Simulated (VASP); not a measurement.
Input of a VASP 6.6.1 run:

INCAR

```
SYSTEM = MoS2
ALGO = Normal
EDIFF = 1E-6
ENCUT = 500
GGA = CA
GGA_COMPAT = .False.
ISIF = 2
ISMEAR = 0
ISPIN = 2
LASPH = .True.
LCHARG = .False.
LDAU = .True.
LDAUJ = 0.5 0
LDAUL = 2 -1
LDAUPRINT = 1
LDAUTYPE = 1
LDAUU = 4 0
LMAXMIX = 4
LORBIT = 11
LREAL = .False.
LWAVE = .False.
MAGMOM = 0 0 0
NBANDS = 24
NELM = 200
PREC = Accurate
SIGMA = 0.05
```

File KPOINTS:

```
k-points
0
Gamma
  7 7 7
  0 0 0
```

POSCAR

```
MoS2
1.0
    1.5814998900      0.9130793900      6.1233282100
   -1.5814998900      0.9130793900      6.1233282100
    0.0000000000     -1.8261587800      6.1233282100
Mo S
1 2
Direct
    0.0000000000      0.0000000000      0.0000000000
    0.7484000000      0.7484000000      0.7484000000
    0.5849000000      0.5849000000      0.5849000000
```

Potentials or basis: VASP PAW LDA potentials, release 64 (Mo_sv, S).

Command:

```sh
$ cat potpaw_LDA.64/Mo_sv/POTCAR potpaw_LDA.64/S/POTCAR > POTCAR
$ mpirun -np 1 vasp_std > vasp.out
```

Predict the net moment.

0.00 μB per cell.

Predict the largest force.

1.076 eV/Å.

Forces on the atoms (eV/Å):
```
Mo   0.000  0.000 -0.002
S    0.000  0.000  1.076
S    0.000  0.000 -1.074
```

Caveat: forces of over 1 eV/Å act on the atoms, so gaps and moduli don't describe the material at rest.

Cost: the LDA+U single point behind this (3 atoms in its input) took 5.6 min of wall time on one MPI rank of Intel Xeon (Emerald Rapids). The host was shared with other jobs, which can slow a run.
